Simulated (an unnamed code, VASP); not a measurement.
**Two plane-wave programs on TiAl2**

INCAR

```
  PREC = Accurate
  ENCUT = 520
  EDIFF = 1E-6
  ISMEAR = 0
  SIGMA = 0.15
  LREAL = F
  LASPH = T
  NELM = 80
  ALGO = Fast
  ISIF = 2
  LWAVE = F
  LCHARG = T
  GGA = PS
  LELF = T
  LVHAR = T
  NBANDS = 48
```

Contents of KPOINTS:

```
regular mesh
0
Gamma
  12 12 4
```

Contents of POSCAR:

```
TiAl2
1.0
   -3.9006678793      0.0000000000      0.0000000000
    0.0000000000      0.0000000000     -3.9724249782
    0.0000000000    -14.0525533426      0.0000000000
Ti Al
4 8
Direct
    0.0000000000      0.0000000000      0.3484055804
    0.5000000000      0.0000000000      0.7772441355
    0.0000000000      0.0000000000      0.0804329748
    0.5000000000      0.0000000000      0.5092715299
    1.0000000000      0.0000000000      0.6432578327
    0.5000000000      0.0000000000      0.2144192776
    0.0000000000      0.5000000000      0.4949622339
    0.5000000000      0.5000000000      0.0661236788
    0.0000000000      0.5000000000      0.7915534315
    0.5000000000      0.5000000000      0.3627148763
    0.0000000000      0.5000000000      0.2144192776
    0.5000000000      0.5000000000      0.6432578327
```

Input for the unnamed code:

```yaml
crystal:
  lattice:
    - [-3.9006678793, 0.0, 0.0]
    - [0.0, 0.0, -3.9724249782]
    - [0.0, -14.0525533426, 0.0]
  atoms:
    - { symbol: Ti, position: [0.0, 0.0, 0.3484055804] }
    - { symbol: Ti, position: [0.5, 0.0, 0.7772441355] }
    - { symbol: Ti, position: [0.0, 0.0, 0.0804329748] }
    - { symbol: Ti, position: [0.5, 0.0, 0.5092715299] }
    - { symbol: Al, position: [1.0, 0.0, 0.6432578327] }
    - { symbol: Al, position: [0.5, 0.0, 0.2144192776] }
    - { symbol: Al, position: [0.0, 0.5, 0.4949622339] }
    - { symbol: Al, position: [0.5, 0.5, 0.0661236788] }
    - { symbol: Al, position: [0.0, 0.5, 0.7915534315] }
    - { symbol: Al, position: [0.5, 0.5, 0.3627148763] }
    - { symbol: Al, position: [0.0, 0.5, 0.2144192776] }
    - { symbol: Al, position: [0.5, 0.5, 0.6432578327] }
basis:
  ecutwfc: 420
kpoints:
  mp_grid: { grid: [12, 12, 4] }
hamiltonian:
  xc: pbesol
scf:
  occupations: { method: gaussian, width: 0.15 }
output:
  forces: true
  stress: true
  eigenvalues: true
```

Alike in both runs: task single point; functional PBEsol; k mesh 12 × 12 × 4; occupations gaussian, width 0.15 eV; no spin polarisation.

|  | VASP | unnamed code |
| --- | --- | --- |
| version | VASP 6.6.1 | unnamed code |
| potentials or method | VASP PAW PBE potentials, release 64 (Ti_sv, Al) | scalar-relativistic, plane waves, PAW |
| plane-wave cutoff (eV) | 520 | 420 |
| valence electrons in the cell | 72 | 72 |

```csv
,VASP,unnamed code,unnamed code less VASP
gap on the k mesh at the Fermi level (eV),none,none,-
pressure (GPa),-2.7,-2.8,-0.10
"traceless stress, the component that is largest in VASP (GPa)",0.31,0.30,-0.014
rms of the force components (eV/Å),0.129,0.129,0.0000
```

VASP's potentials were made for PBE, not for PBEsol. Atom by atom the forces differ by 0.003 eV/Å (rms over components). A gap of «none» marks a metal or a gap that the smearing closes. With one functional, cell and mesh, what is left measures potentials, basis and numerics.

How long it took:

- unnamed code: 40 s of wall time on 2 threads of an Arm Neoverse V2, started by `dft run input.yaml --threads 2 --pin off --max-ram 5120MiB --backend cpu --events-out ev --progress --plain --runs-dir out`.

Each run was timed once on a host shared with other jobs, which can slow it. A time includes anything else that the run computed. The unnamed code was a development build. These times show the scale of the cost.
